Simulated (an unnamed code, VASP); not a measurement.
# Si2W: VASP beside the unnamed code

The input INCAR:

```
PREC = Accurate
ENCUT = 520
EDIFF = 1E-6
ISMEAR = -1
SIGMA = 0.05
LREAL = F
LASPH = T
NELM = 100
ALGO = Normal
ISIF = 2
LWAVE = F
LCHARG = F
GGA = PS
NBANDS = 18
```

Contents of KPOINTS:

```
Automatic mesh
0
Gamma
  15 15 15
```

The input POSCAR:

```
Si2W
1.0
   -1.3440263965      1.3440263965      3.4391481888
    1.3440263965     -1.3440263965      3.4391481888
    1.3440263965      1.3440263965     -3.4391481888
W Si
1 2
Direct
    0.0000000000      0.0000000000      0.0000000000
    0.3286739730      0.3286739730      0.0000000000
   -0.3286739730     -0.3286739730      0.0000000000
```

Input for the unnamed code:

```yaml
crystal:
  lattice:
    - [-1.3440263965, 1.3440263965, 3.4391481888]
    - [1.3440263965, -1.3440263965, 3.4391481888]
    - [1.3440263965, 1.3440263965, -3.4391481888]
  atoms:
    - { symbol: W, position: [0.0, 0.0, 0.0] }
    - { symbol: Si, position: [0.328673973, 0.328673973, 0.0] }
    - { symbol: Si, position: [-0.328673973, -0.328673973, 0.0] }
kpoints:
  mp_grid: { grid: [15, 15, 15] }
scf:
  occupations: { method: fermi_dirac, width: 0.05 }
hamiltonian:
  xc: pbesol
  pseudopotentials: { kind: all_electron, datasets: crystal }
output:
  forces: true
  stress: true
  eigenvalues: true
```

Change from the starting cell: volume scaled by 0.62, crystal datasets.

Alike in both runs: task single point; functional PBEsol; k mesh 15 × 15 × 15; occupations fermi-dirac, width 0.05 eV; no spin polarisation.

```csv
,VASP,unnamed code
version,VASP 6.6.1,unnamed code
potentials or method,"VASP PAW PBE potentials, release 64 (W_sv, Si), cutoff 520 eV","all-electron PAW with datasets made for the crystal, scalar-relativistic"
```

```csv
,VASP,unnamed code,unnamed code less VASP
pressure (GPa),301.1,294.9,-6.12
"traceless stress, the component that is largest in VASP (GPa)",-0.12,-0.38,-0.256
rms of the force components (eV/Å),0.015,0.020,+0.0054
```

VASP's potentials were made for PBE, not for PBEsol. Atom by atom the forces differ by 0.035 eV/Å (rms over components). Both programs put the cell under a high pressure, so it lies far from rest at this level. The unnamed code ran all-electron here, and VASP with PAW potentials.

Spin-orbit coupling is off throughout. Noted on VASP's run: the cell as given lies far from equilibrium.

Cost of the runs:

- unnamed code: 269 s of wall time on 1 thread of an Intel Xeon at 2.5 GHz (Skylake/Cascade Lake), started by `dft run input.yaml --threads 1 --pin off --max-ram 3072MiB --backend cpu --events-out ev --progress --plain --runs-dir out`.

Each run was timed once on a shared host, so it is rough. A run may also have computed things that aren't shown. The unnamed code was a development build.
